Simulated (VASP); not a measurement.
# CdSe (F-43m) in VASP: single point with HSE06

Aim: the single point of CdSe with HSE06.

Everything below comes from runs of VASP 6.6.1. Logs are shortened: lines on timing, memory, paths and dates and some standing lists are left out, and cuts for length are marked.

### Step 1. The cell of the first run

Symmetry: F-43m, No. 216, cubic system. Conventional cell: a = 6.136 Å, b = 6.136 Å, c = 6.136 Å, α = 90.00°, β = 90.00°, γ = 90.00°. Within 3.5 Å of Cd (site symmetry -43m) lie 4 Se at 2.66 Å. Within 3.5 Å of Se (site symmetry -43m) lie 4 Cd at 2.66 Å.

### Step 2. Single point, HSE06

POSCAR

```
CdSe
1.0
    0.0000000000      3.0678017004      3.0678017004
    3.0678017004      0.0000000000      3.0678017004
    3.0678017004      3.0678017004      0.0000000000
Cd Se
1 1
Direct
    0.0000000000      0.0000000000      0.0000000000
    0.7500000000      0.7500000000      0.7500000000
```

INCAR.step1

```
SYSTEM = CdSe
PREC     = Accurate       ! precision mode
ENCUT    = 400            ! plane-wave cutoff, eV
EDIFF    = 1E-5           ! SCF threshold, eV
ISMEAR   = 0              ! smearing method
SIGMA    = 0.01           ! smearing width, eV
LREAL    = .False.        ! projectors in reciprocal space
LASPH    = .True.         ! aspherical terms in the spheres
NELM     = 120            ! most SCF steps
ALGO     = Normal         ! electronic algorithm
ISIF     = 2              ! what is computed and relaxed
LWAVE    = .True.         ! write WAVECAR
NBANDS   = 16             ! bands
GGA      = PE             ! functional
GGA_COMPAT= .False.
```

INCAR.step2

```
SYSTEM = CdSe
PREC     = Accurate       ! precision mode
ENCUT    = 400            ! plane-wave cutoff, eV
EDIFF    = 1E-6           ! SCF threshold, eV
ISMEAR   = 0              ! smearing method
SIGMA    = 0.01           ! smearing width, eV
LREAL    = .False.        ! projectors in reciprocal space
LASPH    = .True.         ! aspherical terms in the spheres
NELM     = 120            ! most SCF steps
ALGO     = Normal         ! electronic algorithm
ISIF     = 2              ! what is computed and relaxed
LWAVE    = .False.        ! write WAVECAR
LCHARG   = .True.         ! write CHGCAR
GGA      = PE             ! functional
LHFCALC  = .True.         ! exact exchange
HFSCREEN = 0.2079         ! screening, 1/A
PRECFOCK = Normal       
LELF     = .True.         ! ELF
LVHAR    = .True.       
NBANDS   = 16             ! bands
ISTART   = 1            
GGA_COMPAT= .False.
```

KPOINTS

```
Automatic mesh
0
Gamma
  6 6 6
  0 0 0
```

Potentials or basis: VASP PAW PBE potentials, release 64 (Cd, Se).

On the command line:

```sh
cat potpaw_PBE.64/Cd/POTCAR potpaw_PBE.64/Se/POTCAR > POTCAR
cp INCAR.step1 INCAR
mpirun -np 1 vasp_std > vasp.out
cp INCAR.step2 INCAR
mpirun -np 1 vasp_std > vasp.out
```

OUTCAR:

```text
SYSTEM = CdSe
   PREC = Accurate
   ENCUT = 400
   EDIFF = 1E-6
   ISMEAR = 0
   LREAL = .False.
   LASPH = .True.
   NELM = 120
   ISIF = 2
   GGA = PE
   LHFCALC = .True.
   HFSCREEN = 0.2079
   PRECFOCK = Normal
   ISTART = 1

 ion  position               nearest neighbor table
   1  0.000  0.000  0.000-   2 2.66   2 2.66   2 2.66   2 2.66
   2  0.750  0.750  0.750-   1 2.66   1 2.66   1 2.66   1 2.66

  LATTYP: Found a face centered cubic cell.
 ALAT       =     6.1356034008

  Lattice vectors:

 A1 = (   0.0000000000,   3.0678017004,   3.0678017004)
 A2 = (   3.0678017004,   0.0000000000,   3.0678017004)
 A3 = (   3.0678017004,   3.0678017004,   0.0000000000)

Analysis of symmetry for initial positions (statically):
=====================================================================
 Subroutine PRICEL returns:
 Original cell was already a primitive cell.

 Routine SETGRP: Setting up the symmetry group for a
 face centered cubic supercell.

 Subroutine GETGRP returns: Found 24 space group operations
 (whereof 24 operations were pure point group operations)
 out of a pool of 48 trial point group operations.

The static configuration has the point symmetry T_d .

Analysis of symmetry for dynamics (positions and initial velocities):
=====================================================================
 Subroutine PRICEL returns:
 Original cell was already a primitive cell.

 Routine SETGRP: Setting up the symmetry group for a
 face centered cubic supercell.

 Subroutine GETGRP returns: Found 24 space group operations
 (whereof 24 operations were pure point group operations)
 out of a pool of 48 trial point group operations.

The dynamic configuration has the point symmetry T_d .

 Subroutine INISYM returns: Found 24 space group operations
 (whereof 24 operations are pure point group operations),
 and found     1 'primitive' translations

----------------------------------------------------------------------------------------

                                     Primitive cell

  volume of cell :      57.7447

  direct lattice vectors                    reciprocal lattice vectors
     0.000000000  3.067801700  3.067801700    -0.162983155  0.162983155  0.162983155
     3.067801700  0.000000000  3.067801700     0.162983155 -0.162983155  0.162983155
     3.067801700  3.067801700  0.000000000     0.162983155  0.162983155 -0.162983155

  length of vectors
     4.338526771  4.338526771  4.338526771     0.282295105  0.282295105  0.282295105
[... 79 lines left out ...]
   ISYM   =      3    0-nonsym 1-usesym 2-fastsym
   POTIM  = 0.5000    time-step for ionic-motion
   TEBEG  =    0.0;   TEEND  =   0.0 temperature during run
   PSTRESS=    0.0 pullay stress
   NELECT =      18.0000    total number of electrons
   NUPDOWN=      -1.0000    fix difference up-down
   EMIN   =  10.00;   EMAX   =-10.00  energy-range for DOS
   EFERMI =   0.00;   METHOD = LEGACY
   ISMEAR =     0;   SIGMA  =   0.01  broadening in eV -4-tet -1-fermi 0-gaus
   EFERMI_NEDOS =   21; number of points for ismear=-14 and -15
   IALGO  =     38    algorithm
   IMIX   =      1    mixing-type and parameters
     AMIX     =   0.40;   BMIX     =  1.00
     AMIX_MAG =   1.60;   BMIX_MAG =  1.00
  volume/ion in A,a.u.               =      28.87       194.84
  Fermi-wavevector in a.u.,A,eV,Ry     =   1.110014  2.097622 16.764155  1.232131
  Thomas-Fermi vector in A             =   2.246560
   LORBIT       =      0    0 simple, 1 ext, 2 COOP (PROOUT), +10 PAW based schemes
   GGA     = PE    functional components
   LHFCALC =     T    Hartree Fock is set to
   PRECFOCK=normal    Normal, Fast or Accurate (Low or Medium for compatibility)
   ENCUT4O =  -1.0   cutoff for four orbital integrals eV
   NKREDX  =     1    reduce k-point grid by
   NKREDY  =     1    reduce k-point grid by
   NKREDZ  =     1    reduce k-point grid by
   AEXX    =    0.2500 exact exchange contribution
   HFSCREEN=    0.2079 screening length (either q_TF or 0.3 A-1)
   HFSCREENC=   0.2079 screening length for correlation (either q_TF or 0.3 A-1)
   ENCUTFOCK=  -1.0 apply spherical cutoff to Coloumb kernel
   IVDW    =     0    specifies the selected vdW correction
   LEPSILON=     F    determine dielectric tensor
   LRPA    =     F    only Hartree local field effects (RPA)
 non-spin polarized calculation
 Gauss-broadening in eV      SIGMA  =   0.01
  energy-cutoff  :      400.00
  volume of cell :       57.74
 maximum number of plane-waves:      1067
  NGX = 24; NGY = 24; NGZ = 24

 number of electron      17.9999990 magnetization

 Free energy of the ion-electron system (eV)
  ---------------------------------------------------
  ext. energy  EPLUGINS =         0.00000000
  ---------------------------------------------------
  free energy    TOTEN  =        -6.84278703 eV

  energy without entropy =       -6.84278703  energy(sigma->0) =       -6.84278703

 E-fermi :   0.2744     XC(G=0):  -7.2975

 val. band max:        0.1443934625   @ k =   0.0000   0.0000   0.0000
 cond. band min:       1.6287514466   @ k =   0.0000   0.0000   0.0000
 fundamental gap:      1.4843579841
 Fermi energy:         0.2743674302

 k-point     1 :       0.0000    0.0000    0.0000
  band No.  band energies     occupation
      1     -13.4061      2.00000
      2      -8.9107      2.00000
      3      -8.9107      2.00000
      4      -8.9107      2.00000
      5      -8.5618      2.00000
      6      -8.5618      2.00000
[... 281 lines left out ...]
      3      -8.7247      2.00000
      4      -8.6216      2.00000
      5      -8.5376      2.00000
      6      -8.0807      2.00000
[... 8 lines left out ...]
     15      14.0760      0.00000
     16      14.3003      0.00000

------------------------ aborting loop because EDIFF is reached ----------------------------------------

  FORCE on cell =-STRESS in cart. coord.  units (eV):
  Direction    XX          YY          ZZ          XY          YZ          ZX
  --------------------------------------------------------------------------------------
  -------------------------------------------------------------------------------------
  Total       -0.0180879     -0.0180879     -0.0180879      0.0000000      0.0000000      0.0000000
  in kB       -0.5018657     -0.5018657     -0.5018657      0.0000000      0.0000000      0.0000000
  external PRESSURE =      -0.5018657 kB  Pullay stress =       0.0000000 kB

 VOLUME and BASIS-vectors are now :
 -----------------------------------------------------------------------------
  energy-cutoff  :      400.00
  volume of cell :       57.74
      direct lattice vectors                 reciprocal lattice vectors
     0.000000000  3.067801700  3.067801700    -0.162983155  0.162983155  0.162983155
     3.067801700  0.000000000  3.067801700     0.162983155 -0.162983155  0.162983155
     3.067801700  3.067801700  0.000000000     0.162983155  0.162983155 -0.162983155

 POSITION                                       TOTAL-FORCE (eV/Angst)
 -----------------------------------------------------------------------------------
      0.00000      0.00000      0.00000         0.000000      0.000000      0.000000
      4.60170      4.60170      4.60170        -0.000000     -0.000000     -0.000000
 -----------------------------------------------------------------------------------
    total drift:                               -0.000044     -0.000042     -0.000028

  FREE ENERGIE OF THE ION-ELECTRON SYSTEM (eV)
  ---------------------------------------------------
  free  energy   TOTEN  =        -6.8427870312 eV

  energy  without entropy=       -6.8427870312  energy(sigma->0) =       -6.84278703
```

OSZICAR.step1:

```text
N       E                     dE             d eps       ncg     rms          rms(c)
DAV:   1     0.945631622475E+02    0.94563E+02   -0.76285E+03   520   0.807E+02
DAV:   2    -0.255739689878E+01   -0.97121E+02   -0.92976E+02   648   0.232E+02
DAV:   3    -0.585141807651E+01   -0.32940E+01   -0.32908E+01   608   0.447E+01
DAV:   4    -0.586438452074E+01   -0.12966E-01   -0.12966E-01   656   0.278E+00
DAV:   5    -0.586446749444E+01   -0.82974E-04   -0.82973E-04   608   0.194E-01    0.593E+00
DAV:   6    -0.550371754953E+01    0.36075E+00   -0.54314E-01   728   0.864E+00    0.473E+00
DAV:   7    -0.548142796620E+01    0.22290E-01   -0.14109E-01   576   0.249E+00    0.204E+00
DAV:   8    -0.548229343745E+01   -0.86547E-03   -0.13131E-02   600   0.137E+00    0.249E-01
DAV:   9    -0.548249135560E+01   -0.19792E-03   -0.13724E-03   584   0.465E-01    0.466E-02
DAV:  10    -0.548256173087E+01   -0.70375E-04   -0.15113E-04   656   0.150E-01    0.435E-02
DAV:  11    -0.548261246493E+01   -0.50734E-04   -0.82230E-05   568   0.560E-02    0.160E-02
DAV:  12    -0.548261228419E+01    0.18074E-06   -0.17282E-06   432   0.158E-02
   1 F= -.54826123E+01 E0= -.54826123E+01  d E =-.240858E-14
```

It took 84 min on 1 thread of Oxide Virtual Turin-like, shared host; peak memory 0.25 GiB.

What came out:

```
Free energy            : -6.8428 eV
Pressure               : -0.1 GPa
Band gap on the k mesh : 1.48 eV
```

Caveat: the PAW data sets were made with another functional, which shifts forces and pressure a little.
